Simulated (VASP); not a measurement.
# Cs3V (Pm-3m) in VASP: further runs, part 2 of 2

VASP 6.6.1.

## 3. Single point, PBE, collinear spin, ferromagnetic start

This run uses another cell than the first one, of 67.41 Å³/atom.

INCAR reads:

```
  PREC = Accurate
  ENCUT = 520
  EDIFF = 1E-6
  ISMEAR = 0
  SIGMA = 0.1
  LREAL = F
  LASPH = T
  NELM = 150
  ALGO = Normal
  ISIF = 2
  LWAVE = F
  LCHARG = T
  ISPIN = 2
  MAGMOM = 0.13 0.13 0.13 4.2
  LORBIT = 11
  LMAXMIX = 4
  GGA = PE
  LELF = T
  LVHAR = T
  NBANDS = 32
```

KPOINTS reads:

```
regular mesh
0
Gamma
  4 4 4
```

POSCAR reads:

```
Cs3V
1.0
    6.4603664313      0.0000000000      0.0000000000
    0.0000000000      6.4603664313      0.0000000000
    0.0000000000      0.0000000000      6.4603664313
Cs V
3 1
Direct
    0.0000000000      0.5000000000      0.5000000000
    0.5000000000      0.0000000000      0.5000000000
    0.5000000000      0.5000000000      0.0000000000
    0.0000000000      0.0000000000      0.0000000000
```

Potentials or basis: VASP PAW PBE potentials, release 64 (Cs_sv, V_sv).

Command:

```sh
$ cat potpaw_PBE.64/Cs_sv/POTCAR potpaw_PBE.64/V_sv/POTCAR > POTCAR
$ mpirun -np 1 vasp_std > vasp.out
```

OUTCAR:

```text
PREC = Accurate
   ENCUT = 520
   EDIFF = 1E-6
   ISMEAR = 0
   LREAL = F
   LASPH = T
   NELM = 150
   ISIF = 2
   ISPIN = 2
   LORBIT = 11
   GGA = PE

 ion  position               nearest neighbor table
   1  0.000  0.500  0.500-
   2  0.500  0.000  0.500-
   3  0.500  0.500  0.000-
   4  0.000  0.000  0.000-

  LATTYP: Found a simple cubic cell.
 ALAT       =     6.4603664313

  Lattice vectors:

 A1 = (   6.4603664313,   0.0000000000,   0.0000000000)
 A2 = (   0.0000000000,   6.4603664313,   0.0000000000)
 A3 = (   0.0000000000,   0.0000000000,   6.4603664313)

Analysis of symmetry for initial positions (statically):
=====================================================================
 Subroutine PRICEL returns:
 Original cell was already a primitive cell.
[... 882 lines left out ...]
     31       4.4677      0.00000
     32       4.4677      0.00000

------------------------ aborting loop because EDIFF is reached ----------------------------------------

  FORCE on cell =-STRESS in cart. coord.  units (eV):
  Direction    XX          YY          ZZ          XY          YZ          ZX
  --------------------------------------------------------------------------------------
  -------------------------------------------------------------------------------------
  Total        0.0413773      0.0413773      0.0413773      0.0000000     -0.0000000      0.0000000
  in kB        0.2458676      0.2458676      0.2458676      0.0000000     -0.0000000      0.0000000
  external PRESSURE =       0.2458676 kB  Pullay stress =       0.0000000 kB

 VOLUME and BASIS-vectors are now :
 -----------------------------------------------------------------------------
  energy-cutoff  :      520.00
  volume of cell :      269.63
      direct lattice vectors                 reciprocal lattice vectors
     6.460366431  0.000000000  0.000000000     0.154789981  0.000000000  0.000000000
     0.000000000  6.460366431  0.000000000     0.000000000  0.154789981  0.000000000
     0.000000000  0.000000000  6.460366431     0.000000000  0.000000000  0.154789981

 POSITION                                       TOTAL-FORCE (eV/Angst)
 -----------------------------------------------------------------------------------
      0.00000      3.23018      3.23018         0.000000      0.000000      0.000000
      3.23018      0.00000      3.23018         0.000000      0.000000      0.000000
      3.23018      3.23018      0.00000         0.000000      0.000000      0.000000
      0.00000      0.00000      0.00000         0.000000      0.000000      0.000000
 -----------------------------------------------------------------------------------
    total drift:                                0.000000     -0.000000     -0.000000

  FREE ENERGIE OF THE ION-ELECTRON SYSTEM (eV)
  ---------------------------------------------------
  free  energy   TOTEN  =        -7.8155934247 eV

  energy  without entropy=       -7.7700218196  energy(sigma->0) =       -7.79280762

 total charge

# of ion       s       p       d       tot
------------------------------------------
    1        1.853   4.668   0.032   6.552
    2        1.853   4.668   0.032   6.552
    3        1.853   4.668   0.032   6.552
    4        2.259   5.973   3.113  11.346
--------------------------------------------------
tot          7.818  19.976   3.208  31.002

 magnetization (x)

# of ion       s       p       d       tot
------------------------------------------
    1        0.004   0.006   0.010   0.021
    2        0.004   0.006   0.010   0.021
    3        0.004   0.006   0.010   0.021
    4        0.060   0.019   3.109   3.188
--------------------------------------------------
tot          0.073   0.037   3.140   3.250
```

stdout:

```text
POSCAR found type information on POSCAR CsV
 POSCAR found :  2 types and       4 ions
 scaLAPACK will be used
 LDA part: xc-table for (Slater+PW92), standard interpolation
 POSCAR, INCAR and KPOINTS ok, starting setup
 FFT: planning ... GRIDC
 FFT: planning ... GRID_SOFT
 FFT: planning ... GRID
 WAVECAR not read
 entering main loop
```

It took 1.7 min on 1 thread of Intel Xeon 6975P-C (Granite Rapids), shared host; peak memory 0.46 GiB.

What came out:

| Property | Result |
| --- | --- |
| Free energy | -7.8156 eV |
| Pressure | 0.0 GPa |
| Net moment | 4.75 μB per cell |
| Site moments | Cs +0.02; V +3.19 μB |
| Valence electrons inside the program's atomic spheres | Cs 6.55; V 11.35 |

Caveat: spin-orbit coupling is left out, which moves the levels of the heavy elements.

## 4. Relaxation of cell and atoms, PBE, collinear spin, ferromagnetic start

INCAR reads:

```
ALGO = Normal ; EDIFF = 1E-7
EDIFFG = -0.04 ; ENCUT = 600
GGA = PE ; IBRION = 2
ISIF = 3 ; ISMEAR = 0
ISPIN = 2 ; LASPH = True
LCHARG = False ; LMAXMIX = 4
LORBIT = 11 ; LREAL = False
LWAVE = False ; MAGMOM = 0.13 0.13 0.13 4.2
NELM = 150 ; NSW = 90
PREC = Accurate ; SIGMA = 0.1
```

KPOINTS reads:

```
k-points
0
Gamma
  4 4 4
```

POSCAR reads:

```
Cs3V
1.0
    5.2643320728      0.0000000000      0.0000000000
    0.0000000000      5.2643320728      0.0000000000
    0.0000000000      0.0000000000      5.2643320728
Cs V
3 1
Direct
    0.0000000000      0.5000000000      0.5000000000
    0.5000000000      0.0000000000      0.5000000000
    0.5000000000      0.5000000000      0.0000000000
    0.0000000000      0.0000000000      0.0000000000
```

Command:

```sh
$ cat potpaw_PBE.64/Cs_sv/POTCAR potpaw_PBE.64/V_sv/POTCAR > POTCAR
$ mpirun -np 1 vasp_std > vasp.out
```

It took 13 min on 1 thread of Intel Xeon 6975P-C (Granite Rapids), shared host; peak memory 0.39 GiB.

The run converged. Its results:

| Item | Value |
| --- | --- |
| Free energy | -7.7761 eV |
| Relaxed volume | 66.18 Å³/atom |
| Relaxed cell | a = 6.421 Å, b = 6.421 Å, c = 6.421 Å, α = 90.00°, β = 90.00°, γ = 90.00° |
| Space group after relaxing (to 0.1 Å) | Pm-3m (No. 221) |
| Energy gained by relaxing | 353.4 meV/atom |
| Ionic steps | 6 |
| Pressure after relaxing | 0.0 GPa |
| Net moment | 4.77 μB per cell |
| Site moments | Cs +0.02; V +3.19 μB |
| Valence electrons inside the program's atomic spheres | Cs 6.56; V 11.35 |

The path:
```
step  energy change (eV)  largest force (eV/Å)  pressure (GPa)  volume (Å³)
   1              0.0000                0.0000            6.23       145.89
   2             -0.8478                0.0000            2.78       177.93
   3             -1.3075                0.0000            0.88       221.82
   4             -1.2871                0.0000           -0.53       330.14
   5             -1.4098                0.0000           -0.13       275.48
   6             -1.4137                0.0000            0.01       264.71
```

Final structure:
```
Cs V
1.0
     6.42080    0.00000    0.00000
     0.00000    6.42080    0.00000
     0.00000    0.00000    6.42080
Cs V
3 1
Direct
  0.00000 0.50000 0.50000
  0.50000 0.00000 0.50000
  0.50000 0.50000 0.00000
  0.00000 0.00000 0.00000
```

Levels at points of the mesh, in eV from the Fermi level:
Spin up:
```
           k point  band 20  band 21  band 22  band 23  band 24  band 25  band 26
(0.00, 0.00, 0.00)    -0.37    -0.31    -0.31    -0.31     1.48     1.63     1.68
(0.50, 0.00, 0.00)    -0.19    -0.19    -0.15     0.02     0.47     0.93     0.93
(0.50, 0.50, 0.00)    -0.19    -0.16    -0.16    -0.04     0.09     0.69     0.86
(0.50, 0.50, 0.50)    -0.47     0.06     0.06     0.87     0.87     0.90     0.90
```
Spin down:
```tsv
k point	band 14	band 15	band 16	band 17	band 18	band 19	band 20	band 21	band 22	band 23
(0.00, 0.00, 0.00)	-10.04	-10.04	-10.04	-1.95	-0.37	0.76	0.76	1.29	1.29	1.29
(0.50, 0.00, 0.00)	-10.18	-10.08	-10.08	-0.93	-0.59	0.62	1.47	1.49	1.49	1.84
(0.50, 0.50, 0.00)	-10.21	-10.11	-10.00	-0.49	0.33	0.33	0.66	1.29	1.99	2.01
(0.50, 0.50, 0.50)	-10.00	-10.00	-10.00	-0.81	0.49	0.49	0.49	1.61	1.61	1.61
```

Caveat: the volume moved by over 15 % at a fixed basis, so the end points are rough; spin-orbit coupling is left out, which moves the levels of the heavy elements.

## 5. The runs side by side

| task | cell | cutoff (eV) | gap on the mesh (eV) | pressure (GPa) | moment (μB) |
| --- | --- | --- | --- | --- | --- |
| single point | a = 5.264 Å, 4 atoms | 520 | none | 6.2 | 4.99 |
| single point | a = 6.460 Å, 4 atoms | 520 | none | 0.0 | 4.75 |
| relaxation of cell and atoms | relaxed from a = 5.264 Å, 4 atoms | 600 | none | 0.0 | 4.77 |

Alike in all rows: level PBE; potentials or basis VASP PAW PBE potentials, release 64 (Cs_sv, V_sv); spin collinear, ferromagnetic start; k mesh 4 × 4 × 4; smearing gaussian 0.1 eV.

Caveats: spin-orbit coupling is left out, which moves the levels of the heavy elements; the cell stands under pressure (at least some runs); the volume moved by over 15 % at a fixed basis, so the end points are rough (at least some runs).

Absolute energies hang on the potentials; compare differences alone.
